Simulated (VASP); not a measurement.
# Ir (Im-3m) in VASP: single point with PBEsol

Aim: the single point of Ir with PBEsol.

Everything below comes from runs of VASP 6.6.1. Logs are shortened: lines on timing, memory, paths and dates and some standing lists are left out, and cuts for length are marked.

### 1 The cell of the first run

It takes space group Im-3m (No. 229, cubic). Conventional cell: a = 3.076 Å, b = 3.076 Å, c = 3.076 Å, α = 90.00°, β = 90.00°, γ = 90.00°. Ir (site symmetry m-3m) has 14 Ir at 2.66 to 3.08 Å within 3.5 Å.

This isn't the form of Ir at room conditions, which is fcc.

### 2 Single point, PBEsol

File INCAR:

```
SYSTEM = Ir
  PREC = Accurate
  ENCUT = 500
  EDIFF = 1E-6
  ISMEAR = 0
  SIGMA = 0.1
  LREAL = .FALSE.
  LASPH = .TRUE.
  NELM = 120
  ALGO = Normal
  ISIF = 2
  LWAVE = .FALSE.
  LCHARG = .TRUE.
  GGA = PS
  LELF = .TRUE.
  LVHAR = .TRUE.
  NBANDS = 10
  GGA_COMPAT = .FALSE.
```

File KPOINTS:

```
regular mesh
0
G
  28 28 28
  0 0 0
```

File POSCAR:

```
Ir
1.0
   -1.5380119641      1.5380119641      1.5380119641
    1.5380119641     -1.5380119641      1.5380119641
    1.5380119641      1.5380119641     -1.5380119641
Ir
1
Direct
    0.0000000000      0.0000000000      0.0000000000
```

Potentials or basis: VASP PAW PBE potentials, release 64 (Ir).

Launch:

```
> cat potpaw_PBE.64/Ir/POTCAR > POTCAR
> mpirun -np 1 vasp_std > vasp.out
```

OUTCAR:

```text
SYSTEM = Ir
   PREC = Accurate
   ENCUT = 500
   EDIFF = 1E-6
   ISMEAR = 0
   LREAL = .FALSE.
   LASPH = .TRUE.
   NELM = 120
   ISIF = 2
   GGA = PS

 ion  position               nearest neighbor table
   1  0.000  0.000  0.000-

  LATTYP: Found a body centered cubic cell.
 ALAT       =     3.0760239282

  Lattice vectors:

 A1 = (  -1.5380119641,   1.5380119641,   1.5380119641)
 A2 = (   1.5380119641,  -1.5380119641,   1.5380119641)
 A3 = (   1.5380119641,   1.5380119641,  -1.5380119641)

Analysis of symmetry for initial positions (statically):
=====================================================================
 Subroutine PRICEL returns:
 Original cell was already a primitive cell.

 Routine SETGRP: Setting up the symmetry group for a
 body centered cubic supercell.

 Subroutine GETGRP returns: Found 48 space group operations
 (whereof 48 operations were pure point group operations)
 out of a pool of 48 trial point group operations.

The static configuration has the point symmetry O_h .

Analysis of symmetry for dynamics (positions and initial velocities):
=====================================================================
 Subroutine PRICEL returns:
 Original cell was already a primitive cell.

 Routine SETGRP: Setting up the symmetry group for a
 body centered cubic supercell.

 Subroutine GETGRP returns: Found 48 space group operations
 (whereof 48 operations were pure point group operations)
 out of a pool of 48 trial point group operations.

The dynamic configuration has the point symmetry O_h .

 Subroutine INISYM returns: Found 48 space group operations
 (whereof 48 operations are pure point group operations),
 and found     1 'primitive' translations

----------------------------------------------------------------------------------------

                                     Primitive cell

  volume of cell :      14.5526

  direct lattice vectors                    reciprocal lattice vectors
    -1.538011964  1.538011964  1.538011964     0.000000000  0.325095000  0.325095000
     1.538011964 -1.538011964  1.538011964     0.325095000  0.000000000  0.325095000
     1.538011964  1.538011964 -1.538011964     0.325095000  0.325095000  0.000000000

  length of vectors
     2.663914864  2.663914864  2.663914864     0.459753759  0.459753759  0.459753759

  position of ions in fractional coordinates (direct lattice)
     0.000000000  0.000000000  0.000000000

  ion indices of the primitive-cell ions
   primitive index   ion index
                 1           1

----------------------------------------------------------------------------------------

 KPOINTS: regular mesh

Automatic generation of k-mesh.
 Grid dimensions read from file:
 generate k-points for:   28   28   28

 Generating k-lattice:

  Cartesian coordinates                     Fractional coordinates (reciprocal lattice)
     0.000000000  0.011610536  0.011610536     0.035714286  0.000000000  0.000000000
     0.011610536  0.000000000  0.011610536     0.000000000  0.035714286  0.000000000
     0.011610536  0.011610536  0.000000000     0.000000000  0.000000000  0.035714286

  Length of vectors
     0.016419777  0.016419777  0.016419777

  Shift w.r.t. Gamma in fractional coordinates (k-lattice)
     0.000000000  0.000000000  0.000000000

 Subroutine IBZKPT returns following result:
 ===========================================

 Found    624 irreducible k-points:

 Following reciprocal coordinates:
            Coordinates               Weight
  0.000000  0.000000  0.000000      1.000000
  0.035714  0.000000  0.000000     12.000000
  0.071429  0.000000  0.000000     12.000000
  0.107143  0.000000  0.000000     12.000000
  0.142857  0.000000  0.000000     12.000000
  0.178571  0.000000  0.000000     12.000000
[... 16 lines left out ...]
  0.285714  0.035714  0.000000     48.000000
  0.321429  0.035714  0.000000     48.000000
 [... further k-points ...]
   k-points           NKPTS =    624   k-points in BZ     NKDIM =    624   number of bands    NBANDS=     10
   number of dos      NEDOS =    301   number of ions     NIONS =      1
   total plane-waves  NPLWV =   8000
   dimension x,y,z NGX =    20 NGY =   20 NGZ =   20
   dimension x,y,z NGXF=    40 NGYF=   40 NGZF=   40
   ions per type =               1
   NGX,Y,Z   is equivalent  to a cutoff of  12.48, 12.48, 12.48 a.u.
   NGXF,Y,Z  is equivalent  to a cutoff of  24.96, 24.96, 24.96 a.u.
 SYSTEM =  Ir
   PREC   = accura    normal or accurate (medium, high low for compatibility)
   ISTART =      0    job   : 0-new  1-cont  2-samecut
   ICHARG =      2    charge: 1-file 2-atom 10-const
   ISPIN  =      1    spin polarized calculation?
   LNONCOLLINEAR =      F non collinear calculations
   LSORBIT =      F    spin-orbit coupling
   LASPH  =      T    aspherical Exc in radial PAW
   ENCUT  =  500.0 eV  36.75 Ry    6.06 a.u.   4.86  4.86  4.86*2*pi/ulx,y,z
   NELM   =    120;   NELMIN=  2; NELMDL= -5     # of ELM steps
   EDIFF  = 0.1E-05   stopping-criterion for ELM
   LREAL  =      F    real-space projection
   EDIFFG = 0.1E-04   stopping-criterion for IOM
   NSW    =      0    number of steps for IOM
   IBRION =     -1    ionic relax: 0-MD 1-quasi-New 2-CG
   NFREE  =      0    steps in history (QN), initial steepest desc. (CG)
   ISIF   =      2    stress and relaxation
   ISYM   =      2    0-nonsym 1-usesym 2-fastsym
   POTIM  = 0.5000    time-step for ionic-motion
   TEBEG  =    0.0;   TEEND  =   0.0 temperature during run
   PSTRESS=    0.0 pullay stress
   NELECT =       9.0000    total number of electrons
   NUPDOWN=      -1.0000    fix difference up-down
   EMIN   =  10.00;   EMAX   =-10.00  energy-range for DOS
   EFERMI =   0.00;   METHOD = LEGACY
   ISMEAR =     0;   SIGMA  =   0.10  broadening in eV -4-tet -1-fermi 0-gaus
   EFERMI_NEDOS =   21; number of points for ismear=-14 and -15
   IALGO  =     38    algorithm
   IMIX   =      4    mixing-type and parameters
     AMIX     =   0.40;   BMIX     =  1.00
     AMIX_MAG =   1.60;   BMIX_MAG =  1.00
  volume/ion in A,a.u.               =      14.55        98.21
  Fermi-wavevector in a.u.,A,eV,Ry     =   1.394791  2.635774 26.469363  1.945443
  Thomas-Fermi vector in A             =   2.518306
   LORBIT       =      0    0 simple, 1 ext, 2 COOP (PROOUT), +10 PAW based schemes
   GGA     = PS    functional components
   LHFCALC =     F    Hartree Fock is set to
   AEXX    =    0.0000 exact exchange contribution
   IVDW    =     0    specifies the selected vdW correction
   LEPSILON=     F    determine dielectric tensor
   LRPA    =     F    only Hartree local field effects (RPA)
 non-spin polarized calculation
 Gauss-broadening in eV      SIGMA  =   0.10
  energy-cutoff  :      500.00
  volume of cell :       14.55
 maximum number of plane-waves:       382
   NGX =  9   NGY =  9   NGZ =  9

 number of electron       9.0000000 magnetization

 Free energy of the ion-electron system (eV)
  ---------------------------------------------------
  ext. energy  EPLUGINS =         0.00000000
  ---------------------------------------------------
  free energy    TOTEN  =        -9.14882571 eV

  energy without entropy =       -9.13349989  energy(sigma->0) =       -9.14116280

 E-fermi :   9.5312     XC(G=0): -13.9196

 val. band max:        9.5311076034   @ k =   0.3214   0.1429   0.0714
 cond. band min:       9.5312648567   @ k =   0.2857   0.2857   0.1429
 fundamental gap:      0.0001572533
 Fermi energy:         9.5312482472

 k-point     1 :       0.0000    0.0000    0.0000
  band No.  band energies     occupation
      1      -1.1185      2.00000
      2       5.9329      2.00000
      3       5.9329      2.00000
      4       5.9329      2.00000
      5       8.9969      2.00000
      6       8.9969      2.00000
      7      26.4578      0.00000
      8      26.4578      0.00000
      9      26.4578      0.00000
     10      37.3587      0.00000

 k-point     2 :       0.0357    0.0000    0.0000
  band No.  band energies     occupation
      1      -1.0597      2.00000
      2       5.9054      2.00000
      3       5.9316      2.00000
      4       5.9847      2.00000
      5       8.9574      2.00000
      6       8.9986      2.00000
      7      26.4948      0.00000
      8      26.5420      0.00000
      9      26.5498      0.00000
     10      36.5568      0.00000

 k-point     3 :       0.0714    0.0000    0.0000
  band No.  band energies     occupation
      1      -0.8857      2.00000
      2       5.8251      2.00000
      3       5.9252      2.00000
      4       6.1393      2.00000
      5       8.8502      2.00000
      6       9.0042      2.00000
      7      26.5924      0.00000
      8      26.7677      0.00000
      9      26.8228      0.00000
     10      35.3278      0.00000

 k-point     4 :       0.1071    0.0000    0.0000
  band No.  band energies     occupation
      1      -0.6032      2.00000
      2       5.6984      2.00000
      3       5.9075      2.00000
      4       6.3942      2.00000
      5       8.7059      2.00000
      6       9.0152      2.00000
      7      26.7064      0.00000
      8      27.0492      0.00000
      9      27.2682      0.00000
     10      34.2095      0.00000
[... 222 lines left out ...]
 k-point    22 :       0.2500    0.0357    0.0000
  band No.  band energies     occupation
      1       1.4557      2.00000
      2       4.8438      2.00000
      3       5.8335      2.00000
      4       8.4498      2.00000
      5       8.6850      2.00000
      6       9.2074      2.00000
      7      24.5489      0.00000
      8      25.4229      0.00000
      9      30.7408      0.00000
     10      31.7543      0.00000

 k-point    23 :       0.2857    0.0357    0.0000
  band No.  band energies     occupation
      1       1.8005      2.00000
      2       4.6544      2.00000
      3       6.0962      2.00000
      4       8.5597      2.00000
      5       9.2658      1.99983
      6       9.3411      1.99283
      7      23.1436      0.00000
      8      24.7429      0.00000
      9      30.5168      0.00000
     10      31.8887      0.00000

 k-point    24 :       0.3214    0.0357    0.0000
  band No.  band energies     occupation
      1       2.0038      2.00000
      2       4.4853      2.00000
      3       6.5606      2.00000
      4       8.6916      2.00000
      5       9.3356      1.99434
      6      10.0075      0.00000
      7      21.7057      0.00000
      8      24.0989      0.00000
      9      29.3722      0.00000
     10      32.9051      0.00000

 [... further k-points ...]

------------------------ aborting loop because EDIFF is reached ----------------------------------------

  FORCE on cell =-STRESS in cart. coord.  units (eV):
  Direction    XX          YY          ZZ          XY          YZ          ZX
  --------------------------------------------------------------------------------------
  -------------------------------------------------------------------------------------
  Total        0.0811824      0.0811824      0.0811824     -0.0000000      0.0000000      0.0000000
  in kB        8.9378553      8.9378553      8.9378553     -0.0000000      0.0000000      0.0000000
  external PRESSURE =       8.9378553 kB  Pullay stress =       0.0000000 kB

 VOLUME and BASIS-vectors are now :
 -----------------------------------------------------------------------------
  energy-cutoff  :      500.00
  volume of cell :       14.55
      direct lattice vectors                 reciprocal lattice vectors
    -1.538011964  1.538011964  1.538011964     0.000000000  0.325095000  0.325095000
     1.538011964 -1.538011964  1.538011964     0.325095000  0.000000000  0.325095000
     1.538011964  1.538011964 -1.538011964     0.325095000  0.325095000  0.000000000

 POSITION                                       TOTAL-FORCE (eV/Angst)
 -----------------------------------------------------------------------------------
      0.00000      0.00000      0.00000         0.000000      0.000000     -0.000000
 -----------------------------------------------------------------------------------
    total drift:                                0.000000      0.000000      0.000000

  FREE ENERGIE OF THE ION-ELECTRON SYSTEM (eV)
  ---------------------------------------------------
  free  energy   TOTEN  =        -9.1488257148 eV

  energy  without entropy=       -9.1334998902  energy(sigma->0) =       -9.14116280
```

Run time: 90 s. Hardware: 1 thread of Intel Xeon 8481C, shared host; peak memory 0.2 GiB.

Results:

```yaml
Free_energy: -9.1488 eV
Pressure: 0.9 GPa
Band_gap_on_the_k_mesh: zero (an odd number of electrons rules out a gap without spin polarisation)
```

Levels at points of the mesh, in eV from the Fermi level:
```csv
k point,band 1,band 2,band 3,band 4,band 5,band 6,band 7,band 8
"(0.00, 0.00, 0.00)",-10.65,-3.60,-3.60,-3.60,-0.53,-0.53,16.93,16.93
"(0.50, 0.00, 0.00)",-7.51,-5.43,-0.71,-0.13,-0.03,2.26,7.94,13.03
"(0.50, 0.50, 0.50)",-7.04,-7.04,1.55,1.55,1.55,7.87,7.87,7.87
```

Caveat: the PAW data sets were made with another functional, which shifts forces and pressure a little; spin-orbit coupling is left out, which moves the levels of the heavy elements.
